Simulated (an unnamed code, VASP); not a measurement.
# MgSe in VASP and in the unnamed code

INCAR

```
PREC = Accurate
ENCUT = 600
EDIFF = 1E-6
ISMEAR = 0
SIGMA = 0.02
LREAL = False
LASPH = True
NELM = 120
ALGO = Normal
ISIF = 2
LWAVE = False
LCHARG = True
GGA = PE
LELF = True
LVHAR = True
NBANDS = 11
GGA_COMPAT = False
```

File KPOINTS:

```
Automatic mesh
0
Gamma
  8 8 8
```

The input POSCAR:

```
MgSe
1.0
    0.0000000000      2.9047323640      2.9047323640
    2.9047323640      0.0000000000      2.9047323640
    2.9047323640      2.9047323640      0.0000000000
Mg Se
1 1
Direct
    0.0000000000      0.0000000000      0.0000000000
    0.2500000000      0.2500000000      0.2500000000
```

Input for the unnamed code:

```yaml
crystal:
  lattice:
    - [0.0, 2.904732364, 2.904732364]
    - [2.904732364, 0.0, 2.904732364]
    - [2.904732364, 2.904732364, 0.0]
  atoms:
    - { symbol: Mg, position: [0.0, 0.0, 0.0] }
    - { symbol: Se, position: [0.25, 0.25, 0.25] }
basis:
  ecutwfc: 420
kpoints:
  mp_grid: { grid: [8, 8, 8] }
hamiltonian:
  xc: pbe
scf:
  occupations: { method: gaussian, width: 0.02 }
output:
  forces: true
  stress: true
  eigenvalues: true
```

Alike in both runs: task single point; functional PBE; k mesh 8 × 8 × 8; occupations gaussian, width 0.02 eV; no spin polarisation.

```csv
,VASP,unnamed code
version,VASP 6.6.1,unnamed code
potentials or method,"VASP PAW PBE potentials, release 64 (Mg, Se), cutoff 600 eV","scalar-relativistic, plane waves, PAW"
valence electrons in the cell,8,26
```

|  | VASP | unnamed code | unnamed code less VASP |
| --- | --- | --- | --- |
| gap on the k mesh at the Fermi level (eV) | 2.95 | 2.96 | +0.005 |
| least direct gap on the mesh (eV) | 2.95 | 2.96 | +0.005 |
| pressure (GPa) | 5.1 | 5.1 | +0.03 |

VASP's potentials hold 8 valence electrons a cell and the unnamed code's 26, so a difference there can come from the potentials and not from the codes.

Cost of the runs:

|  | VASP | unnamed code |
| --- | --- | --- |
| wall time | not given | 1.4 s |
| run on | 1 core | 1 thread |
| processor | AMD EPYC 9R45 (Zen 5) | Intel Xeon Platinum 8488C (Sapphire Rapids) |
| launch command | `mpirun -np 1 vasp_std > vasp.out` | `dft run input.yaml --threads 1 --pin off --max-ram 2560MiB --backend cpu --events-out ev --progress --plain --runs-dir out` |

Each time is that of a single run on a shared host, so it is rough. A time includes anything else that the run computed. The unnamed code was a development build. These times show the scale of the cost.
